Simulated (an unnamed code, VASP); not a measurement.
## NaCl: VASP beside the unnamed code

```
Cl Na
1.0
     0.00000    2.79406    2.79406
     2.79406    0.00000    2.79406
     2.79406    2.79406    0.00000
Cl Na
1 1
Direct
  0.50000 0.50000 0.50000
  0.00000 0.00000 0.00000
```

Alike in both runs: task relaxation of cell and atoms; functional PBEsol-based screened hybrid with a share of 0.25 of exact exchange and HFSCREEN = 0.207; k mesh 4 × 4 × 4; occupations fermi-dirac, width 0.05 eV; no spin polarisation.

|  | VASP | unnamed code |
| --- | --- | --- |
| version | VASP 6.6.1 | unnamed code |
| potentials or method | VASP PAW PBE potentials, release 64 (Cl, Na_pv) | unnamed-code PAW |
| plane-wave cutoff (eV) | 600 | 420 |
| valence electrons in the cell | 14 | 16 |

|  | VASP | unnamed code | unnamed code less VASP |
| --- | --- | --- | --- |
| gap on the k mesh at the Fermi level, each at its own relaxed structure (eV) | 6.43 | 6.45 | +0.016 |
| relaxed volume (Å³/atom) | 21.81 | 21.78 | -0.031 |
| relaxed length of the cell vector where the two differ most in proportion (Å) | 3.951 | 3.950 | -0.0019 |

VASP's potentials were made for PBE, not for PBEsol-based screened hybrid. VASP's potentials hold 14 valence electrons a cell and the unnamed code's 16, so a difference there can come from the potentials and not from the codes.

The k mesh is coarse, so the values compare programs but aren't converged. Noted on VASP's run: the relaxation stopped at its first step, so nothing moved. Noted on the unnamed code's run: the plane-wave basis is chosen anew once the cell has moved, so the energies of steps on either side of that aren't comparable.

Cost of the runs:

- unnamed code: 10 s of wall time on 2 threads of an Arm Neoverse V2, started by `dft run input.yaml --threads 2 --pin off --max-ram 5632MiB --backend cpu --events-out ev --progress --plain --runs-dir out`.

Each run was timed once on a shared host, so it is rough. The unnamed code's time covers its whole relaxation, of 3 steps. The unnamed code was a development build. These times show the scale of the cost.
